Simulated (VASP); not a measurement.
# HfTeSe in VASP: single point with r2SCAN

Aim: the single point of HfTeSe with r2SCAN.

All numbers are computed with VASP 6.6.1; they aren't measurements. Logs are shortened: lines on timing, memory, paths and dates and some standing lists are left out, and cuts for length are marked.

## 1. The cell of the first run

The cell holds a slab with vacuum, 3 atoms: a = 4.048 Å, b = 3.932 Å, c = 31.080 Å, α = 90.00°, β = 90.00°, γ = 120.98°.

## 2. Single point, r2SCAN (uniaxial x strain +4.0%)

Contents of POSCAR:

```
HfTeSe
1.0
    4.0482231230      0.0000000000      0.0000000000
   -2.0241115615      3.3710231391      0.0000000000
    0.0000000000      0.0000000000     31.0796454928
Hf Se Te
1 1 1
Direct
   -0.0005165486     -0.0010330972      0.2936505665
    0.3364557807      0.6729115614      0.3391031595
    0.6640607679      0.3281215359      0.2359820519
```

Contents of INCAR.step1:

```
SYSTEM = HfTeSe
ALGO = Normal
DIPOL = 0.5 0.5 0.290
EDIFF = 1E-4
ENCUT = 520
GGA = PE
IDIPOL = 3
ISMEAR = 0
LASPH = .TRUE.
LCHARG = .FALSE.
LDIPOL = .TRUE.
LREAL = .FALSE.
LWAVE = .TRUE.
NBANDS = 18
NELM = 80
PREC = Accurate
SIGMA = 0.01
```

Contents of INCAR.step2:

```
SYSTEM = HfTeSe
ALGO = Normal
DIPOL = 0.5 0.5 0.290
EDIFF = 1E-7
ENCUT = 520
IDIPOL = 3
ISIF = 2
ISMEAR = 0
ISTART = 1
LASPH = .TRUE.
LCHARG = .FALSE.
LDIPOL = .TRUE.
LMIXTAU = .TRUE.
LREAL = .FALSE.
LWAVE = .FALSE.
METAGGA = R2SCAN
NBANDS = 18
NELM = 80
PREC = Accurate
SIGMA = 0.01
```

Contents of KPOINTS:

```
k-points
0
G
  12 12 1
  0 0 0
```

Potentials or basis: VASP PAW PBE potentials, release 64 (Hf_pv, Se, Te).

On the command line:

```console
$ cat potpaw_PBE.64/Hf_pv/POTCAR potpaw_PBE.64/Se/POTCAR potpaw_PBE.64/Te/POTCAR > POTCAR
$ cp INCAR.step1 INCAR
$ mpirun -np 1 vasp_std > vasp.out
$ cp INCAR.step2 INCAR
$ mpirun -np 1 vasp_std > vasp.out
```

OUTCAR:

```text
SYSTEM = HfTeSe
   EDIFF = 1E-7
   ENCUT = 520
   ISIF = 2
   ISMEAR = 0
   ISTART = 1
   LASPH = .TRUE.
   LREAL = .FALSE.
   METAGGA = R2SCAN
   NELM = 80
   PREC = Accurate

 ion  position               nearest neighbor table
   1  0.999  0.999  0.294-   2 2.68   2 2.70   2 2.70   3 2.89   3 2.92   3 2.92
   2  0.336  0.673  0.339-   1 2.68   1 2.70   1 2.70
   3  0.664  0.328  0.236-   1 2.89   1 2.92   1 2.92

  Warning from LATTYP: Monoclinic adjustment (A1->A3, A2->A1, A3->A2)!
  LATTYP: Found a base centered orthorhombic cell.
 ALAT       =     4.0482231230
 B/A-ratio  =     1.6654334688
 C/A-ratio  =     7.6773548662

  Lattice vectors:

 A1 = (   2.0241115615,  -3.3710231391,   0.0000000000)
 A2 = (   2.0241115615,   3.3710231391,   0.0000000000)
 A3 = (   0.0000000000,   0.0000000000,  31.0796454928)

Analysis of symmetry for initial positions (statically):
=====================================================================
 Subroutine PRICEL returns:
 Original cell was already a primitive cell.

 Routine SETGRP: Setting up the symmetry group for a
 base centered orthorhombic supercell.

 Subroutine GETGRP returns: Found  2 space group operations
 (whereof  2 operations were pure point group operations)
 out of a pool of  8 trial point group operations.

The static configuration has the point symmetry C_1h.

Analysis of symmetry for dynamics (positions and initial velocities):
=====================================================================
 Subroutine PRICEL returns:
 Original cell was already a primitive cell.

 Routine SETGRP: Setting up the symmetry group for a
 base centered orthorhombic supercell.

 Subroutine GETGRP returns: Found  2 space group operations
 (whereof  2 operations were pure point group operations)
 out of a pool of  8 trial point group operations.

The dynamic configuration has the point symmetry C_1h.

 Subroutine INISYM returns: Found  2 space group operations
 (whereof  2 operations are pure point group operations),
 and found     1 'primitive' translations

----------------------------------------------------------------------------------------

                                     Primitive cell

  volume of cell :     424.1332

  direct lattice vectors                    reciprocal lattice vectors
     4.048223123  0.000000000  0.000000000     0.247021957  0.148322921  0.000000000
    -2.024111561  3.371023139  0.000000000     0.000000000  0.296645843  0.000000000
     0.000000000  0.000000000 31.079645493     0.000000000  0.000000000  0.032175399

  length of vectors
     4.048223123  3.932025511 31.079645493     0.288131110  0.296645843  0.032175399

  position of ions in fractional coordinates (direct lattice)
     0.999483451  0.998966903  0.293650566
     0.336455781  0.672911561  0.339103159
     0.664060768  0.328121536  0.235982052

  ion indices of the primitive-cell ions
   primitive index   ion index
                 1           1
                 2           2
                 3           3

----------------------------------------------------------------------------------------

 KPOINTS: k-points

Automatic generation of k-mesh.
 Grid dimensions read from file:
 generate k-points for:   12   12    1

 Generating k-lattice:

  Cartesian coordinates                     Fractional coordinates (reciprocal lattice)
     0.020585163  0.012360243  0.000000000     0.083333333 -0.000000000  0.000000000
     0.000000000  0.024720487  0.000000000     0.000000000  0.083333333  0.000000000
     0.000000000  0.000000000  0.032175399     0.000000000  0.000000000  1.000000000

  Length of vectors
     0.024010926  0.024720487  0.032175399

  Shift w.r.t. Gamma in fractional coordinates (k-lattice)
     0.000000000  0.000000000  0.000000000

 Subroutine IBZKPT returns following result:
 ===========================================

 Found     43 irreducible k-points:

 Following reciprocal coordinates:
            Coordinates               Weight
  0.000000  0.000000  0.000000      1.000000
  0.083333 -0.000000  0.000000      4.000000
  0.166667 -0.000000  0.000000      4.000000
  0.250000 -0.000000  0.000000      4.000000
  0.333333 -0.000000  0.000000      4.000000
  0.416667 -0.000000  0.000000      4.000000
[... 16 lines left out ...]
  0.333333  0.166667  0.000000      4.000000
  0.416667  0.166667  0.000000      4.000000
 [... further k-points ...]
   k-points           NKPTS =     43   k-points in BZ     NKDIM =     43   number of bands    NBANDS=     18
   number of dos      NEDOS =    301   number of ions     NIONS =      3
   total plane-waves  NPLWV = 216000
   dimension x,y,z NGX =    30 NGY =   30 NGZ =  240
   dimension x,y,z NGXF=    60 NGYF=   60 NGZF=  480
   ions per type =               1   1   1
   NGX,Y,Z   is equivalent  to a cutoff of  12.32, 12.68, 12.84 a.u.
   NGXF,Y,Z  is equivalent  to a cutoff of  24.64, 25.37, 25.68 a.u.
 SYSTEM =  HfTeSe
   PREC   = accura    normal or accurate (medium, high low for compatibility)
   ISTART =      1    job   : 0-new  1-cont  2-samecut
   ICHARG =      0    charge: 1-file 2-atom 10-const
   ISPIN  =      1    spin polarized calculation?
   LNONCOLLINEAR =      F non collinear calculations
   LSORBIT =      F    spin-orbit coupling
   LASPH  =      T    aspherical Exc in radial PAW
   ENCUT  =  520.0 eV  38.22 Ry    6.18 a.u.   7.53  7.31 57.79*2*pi/ulx,y,z
   NELM   =     80;   NELMIN=  2; NELMDL=  0     # of ELM steps
   EDIFF  = 0.1E-06   stopping-criterion for ELM
   LREAL  =      F    real-space projection
   EDIFFG = 0.1E-05   stopping-criterion for IOM
   NSW    =      0    number of steps for IOM
   IBRION =     -1    ionic relax: 0-MD 1-quasi-New 2-CG
   NFREE  =      0    steps in history (QN), initial steepest desc. (CG)
   ISIF   =      2    stress and relaxation
   ISYM   =      2    0-nonsym 1-usesym 2-fastsym
   POTIM  = 0.5000    time-step for ionic-motion
   TEBEG  =    0.0;   TEEND  =   0.0 temperature during run
   PSTRESS=    0.0 pullay stress
   NELECT =      22.0000    total number of electrons
   NUPDOWN=      -1.0000    fix difference up-down
   EMIN   =  10.00;   EMAX   =-10.00  energy-range for DOS
   EFERMI =   0.00;   METHOD = LEGACY
   ISMEAR =     0;   SIGMA  =   0.01  broadening in eV -4-tet -1-fermi 0-gaus
   EFERMI_NEDOS =   21; number of points for ismear=-14 and -15
   IALGO  =     38    algorithm
   IMIX   =      4    mixing-type and parameters
     AMIX     =   0.40;   BMIX     =  1.00
     AMIX_MAG =   1.60;   BMIX_MAG =  1.00
  volume/ion in A,a.u.               =     141.38       954.06
  Fermi-wavevector in a.u.,A,eV,Ry     =   0.610541  1.153756  5.071715  0.372761
  Thomas-Fermi vector in A             =   1.666140
   LORBIT       =      0    0 simple, 1 ext, 2 COOP (PROOUT), +10 PAW based schemes
   METAGGA = R2SCAN    functional components
   LHFCALC =     F    Hartree Fock is set to
   AEXX    =    0.0000 exact exchange contribution
   IVDW    =     0    specifies the selected vdW correction
   LEPSILON=     F    determine dielectric tensor
   LRPA    =     F    only Hartree local field effects (RPA)
 non-spin polarized calculation
 Gauss-broadening in eV      SIGMA  =   0.01
  energy-cutoff  :      520.00
  volume of cell :      424.13
 maximum number of plane-waves:     11484
   NGX = 15   NGY = 15   NGZ =115

 number of electron      22.0000002 magnetization

 dipolmoment           0.000000      0.000000     -0.004546 electrons x Angstroem

 Free energy of the ion-electron system (eV)
  ---------------------------------------------------
  ext. energy  EPLUGINS =         0.00000000
  ---------------------------------------------------
  free energy    TOTEN  =       -88.58604748 eV

  energy without entropy =      -88.58604748  energy(sigma->0) =      -88.58604748

 E-fermi :  -3.1138     XC(G=0):  -2.2187

 val. band max:       -3.2300090443   @ k =   0.0000   0.0000   0.0000
 cond. band min:      -2.7856634390   @ k =   0.5000  -0.0000   0.0000
 fundamental gap:      0.4443456053
 Fermi energy:        -3.1137904383

 k-point     1 :       0.0000    0.0000    0.0000
  band No.  band energies     occupation
      1     -36.3687      2.00000
      2     -36.3360      2.00000
      3     -36.3260      2.00000
      4     -17.1928      2.00000
      5     -14.8292      2.00000
      6      -7.8834      2.00000
[... 10 lines left out ...]
     17       1.3337      0.00000
     18       1.8136      0.00000

 k-point     2 :       0.0833   -0.0000    0.0000
  band No.  band energies     occupation
      1     -36.3682      2.00000
      2     -36.3397      2.00000
      3     -36.3276      2.00000
      4     -17.1508      2.00000
      5     -14.7968      2.00000
      6      -7.8144      2.00000
[... 10 lines left out ...]
     17       1.2666      0.00000
     18       1.9388      0.00000

 k-point     3 :       0.1667   -0.0000    0.0000
  band No.  band energies     occupation
      1     -36.3675      2.00000
      2     -36.3505      2.00000
      3     -36.3303      2.00000
      4     -17.0363      2.00000
      5     -14.6994      2.00000
      6      -7.6394      2.00000
[... 10 lines left out ...]
     17       1.8020      0.00000
     18       2.2325      0.00000

 k-point     4 :       0.2500   -0.0000    0.0000
  band No.  band energies     occupation
      1     -36.3736      2.00000
      2     -36.3597      2.00000
      3     -36.3326      2.00000
      4     -16.8818      2.00000
      5     -14.5409      2.00000
      6      -7.6029      2.00000
[... 10 lines left out ...]
     17       2.2805      0.00000
     18       2.5427      0.00000

 k-point     5 :       0.3333   -0.0000    0.0000
  band No.  band energies     occupation
      1     -36.3889      2.00000
      2     -36.3605      2.00000
      3     -36.3339      2.00000
      4     -16.7315      2.00000
      5     -14.3417      2.00000
      6      -7.9735      2.00000
[... 10 lines left out ...]
     17       1.7954      0.00000
     18       2.9001      0.00000

 k-point     6 :       0.4167   -0.0000    0.0000
  band No.  band energies     occupation
      1     -36.4013      2.00000
      2     -36.3606      2.00000
      3     -36.3343      2.00000
      4     -16.6255      2.00000
      5     -14.1592      2.00000
      6      -8.4231      2.00000
[... 10 lines left out ...]
     17       1.8470      0.00000
     18       2.3623      0.00000

 k-point     7 :       0.5000   -0.0000    0.0000
  band No.  band energies     occupation
      1     -36.4058      2.00000
      2     -36.3607      2.00000
      3     -36.3342      2.00000
      4     -16.5878      2.00000
      5     -14.0820      2.00000
      6      -8.6143      2.00000
[... 10 lines left out ...]
     17       2.0574      0.00000
     18       2.1502      0.00000

 k-point     8 :       0.0000    0.0833    0.0000
  band No.  band energies     occupation
      1     -36.3688      2.00000
      2     -36.3373      2.00000
      3     -36.3300      2.00000
      4     -17.1473      2.00000
      5     -14.7928      2.00000
      6      -7.8076      2.00000
[... 10 lines left out ...]
     17       1.2915      0.00000
     18       1.9489      0.00000
[... 229 lines left out ...]
     17       1.8432      0.00000
     18       2.2660      0.00000

 k-point    20 :       0.0833    0.1667    0.0000
  band No.  band energies     occupation
      1     -36.3755      2.00000
      2     -36.3489      2.00000
      3     -36.3385      2.00000
      4     -16.9207      2.00000
      5     -14.5796      2.00000
      6      -7.4922      2.00000
[... 10 lines left out ...]
     17       2.2724      0.00000
     18       2.5487      0.00000

 k-point    21 :       0.1667    0.1667    0.0000
  band No.  band energies     occupation
      1     -36.3839      2.00000
      2     -36.3562      2.00000
      3     -36.3384      2.00000
      4     -16.7873      2.00000
      5     -14.4202      2.00000
      6      -7.5691      2.00000
[... 10 lines left out ...]
     17       2.7611      0.00000
     18       2.9640      0.00000

 k-point    22 :       0.2500    0.1667    0.0000
  band No.  band energies     occupation
      1     -36.3936      2.00000
      2     -36.3614      2.00000
      3     -36.3382      2.00000
      4     -16.6613      2.00000
      5     -14.2311      2.00000
      6      -7.8764      2.00000
[... 10 lines left out ...]
     17       2.6311      0.00000
     18       3.2891      0.00000

 k-point    23 :       0.3333    0.1667    0.0000
  band No.  band energies     occupation
      1     -36.3999      2.00000
      2     -36.3654      2.00000
      3     -36.3381      2.00000
      4     -16.5761      2.00000
      5     -14.0701      2.00000
      6      -8.2224      2.00000
[... 10 lines left out ...]
     17       2.3691      0.00000
     18       3.2826      0.00000

 k-point    24 :       0.4167    0.1667    0.0000
  band No.  band energies     occupation
      1     -36.4001      2.00000
      2     -36.3677      2.00000
      3     -36.3383      2.00000
      4     -16.5507      2.00000
      5     -14.0134      2.00000
      6      -8.3479      2.00000
[... 10 lines left out ...]
     17       2.4213      0.00000
     18       3.1560      0.00000

 [... further k-points ...]

------------------------ aborting loop because EDIFF is reached ----------------------------------------

 vacuum level on the upper side and lower side of the slab       (xc-potential included)        -0.034         0.025

  FORCE on cell =-STRESS in cart. coord.  units (eV):
  Direction    XX          YY          ZZ          XY          YZ          ZX
  --------------------------------------------------------------------------------------
  -------------------------------------------------------------------------------------
  Total       -2.2199119     -0.6193988     -0.1589928      0.0000000     -0.0135463      0.0000000
  in kB       -8.3857919     -2.3397998     -0.6006006      0.0000000     -0.0511716      0.0000000
  external PRESSURE =      -3.7753974 kB  Pullay stress =       0.0000000 kB

 VOLUME and BASIS-vectors are now :
 -----------------------------------------------------------------------------
  energy-cutoff  :      520.00
  volume of cell :      424.13
      direct lattice vectors                 reciprocal lattice vectors
     4.048223123  0.000000000  0.000000000     0.247021957  0.148322921  0.000000000
    -2.024111561  3.371023139  0.000000000     0.000000000  0.296645843  0.000000000
     0.000000000  0.000000000 31.079645493     0.000000000  0.000000000  0.032175399

 POSITION                                       TOTAL-FORCE (eV/Angst)
 -----------------------------------------------------------------------------------
      2.02411      3.36754      9.12656         0.000000      0.000837      0.024021
      0.00000      2.26840     10.53921        -0.000000     -0.004766     -0.060044
      2.02411      1.10611      7.33424        -0.000000      0.003928      0.036023
 -----------------------------------------------------------------------------------
    total drift:                                0.000001      0.000116      0.000365

  FREE ENERGIE OF THE ION-ELECTRON SYSTEM (eV)
  ---------------------------------------------------
  free  energy   TOTEN  =       -88.5860474810 eV

  energy  without entropy=      -88.5860474810  energy(sigma->0) =      -88.58604748

 vacuum level on the upper side and lower side of the slab         1.856         1.916
```

It took 52 min on 1 thread of AMD EPYC 7R43 (Zen 3), shared host; peak memory 0.76 GiB.

What came out:

```yaml
Free_energy: -88.5860 eV
Largest_force: 0.060 eV/Å
Band_gap_on_the_k_mesh: 0.44 eV, indirect (least direct gap 0.88 eV)
```

Forces on the atoms (eV/Å):
```
Hf   0.000  0.001  0.024
Se   0.000 -0.005 -0.060
Te   0.000  0.004  0.036
```

Levels at points of the mesh, in eV from the valence-band top:
```
           k point  band 7  band 8  band 9  band 10  band 11  band 12  band 13  band 14  band 15  band 16
(0.00, 0.00, 0.00)   -3.37   -3.16   -1.54    -0.25     0.00     0.88     1.12     1.65     3.99     4.47
(0.50, 0.00, 0.00)   -3.91   -3.08   -2.85    -2.04    -1.36     0.44     2.27     2.62     4.35     4.62
(0.00, 0.50, 0.00)   -3.88   -3.32   -2.90    -1.91    -1.71     0.47     2.53     2.54     4.37     4.59
```

Caveat: the cell differs from its parent crystal (uniaxial x strain +4.0%); the PAW data sets were made with another functional, which shifts forces and pressure a little; spin-orbit coupling is left out, which moves the levels of the heavy elements.
